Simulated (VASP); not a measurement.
Write the native input for VASP 6.6.1 that does the following.

| Item | Value |
| --- | --- |
| Task | single point |
| Functional | PBE |
| Potentials or basis | VASP PAW PBE potentials, release 64 (O, H, Li_sv, Cl) |
| Cutoff | 650 eV |
| k mesh | 1 × 1 × 1 |
| Occupations | fermi-dirac, width 0.02 eV |
| Spin | no spin polarisation |
| Dipole correction | no |
| Further INCAR settings | ALGO = Normal; EDIFF = 1e-06; NBANDS = 45 |

The structure of LiH12ClO6 lies in POSCAR:

```
LiH12ClO6
1.0
    6.6282230000      0.0000000000      0.0000000000
    0.0000000000      6.6282230000      0.0000000000
    0.0000000000      0.0000000000      6.6282230000
O H Li Cl
6 12 1 1
Direct
    0.5287389999      0.9783165111      0.4513276032
    0.2403660830      0.7876620928      0.1956029542
    0.7702667819      0.1861735793      0.9304454603
    0.8559760286      0.4262228353      0.5306399619
    0.1581721074      0.1473245544      0.7729975289
    0.0232943279      0.0936902696      0.3653015295
    0.6349514795      1.0613553587      0.5041170160
    0.5736982597      0.8398027646      0.4907801080
    0.3800566155      0.8412209426      0.2285378751
    0.1630753823      0.9070455234      0.2555134310
    0.7715491769      0.1082793986      0.7975591648
    0.7684865159      0.0507074068      0.9976278710
    0.7516343370      0.4948234240      0.6181898225
    0.8805829255      0.5404615988      0.4250762233
    0.2298655311      0.0240335909      0.7994148658
    0.0246370709      0.1600881564      0.8368155386
    0.0907332176      0.1185687325      0.4912779790
    0.0425302528      0.2257467801      0.3248985437
    0.3716984175      0.6362942224      0.9726287121
    0.6582005464      0.7018924982      0.8094326338
```

The input as run:

INCAR

```
SYSTEM = LiH12ClO6
ALGO = Normal
EDIFF = 1E-6
ENCUT = 650
GGA = PE
GGA_COMPAT = .FALSE.
ISIF = 2
ISMEAR = -1
LASPH = .TRUE.
LCHARG = .TRUE.
LELF = .TRUE.
LREAL = .FALSE.
LVHAR = .TRUE.
LWAVE = .FALSE.
NBANDS = 45
NELM = 120
PREC = Accurate
SIGMA = 0.02
```

KPOINTS

```
k-points
0
G
  1 1 1
  0 0 0
```

Potentials or basis: VASP PAW PBE potentials, release 64 (O, H, Li_sv, Cl).

Command:

```bash
$ cat potpaw_PBE.64/O/POTCAR potpaw_PBE.64/H/POTCAR potpaw_PBE.64/Li_sv/POTCAR potpaw_PBE.64/Cl/POTCAR > POTCAR
$ mpirun -np 1 vasp_gam > vasp.out
```

It gave:

| Quantity | Value |
| --- | --- |
| Pressure | -0.2 GPa |
| Largest force | 3.350 eV/Å |

Caveat: the k points lie up to 0.95 Å⁻¹ apart, too coarse for converged energies, forces and pressures.

It took 49 s on 1 thread of Intel Xeon 8481C, on a shared host, peak memory 0.42 GiB.
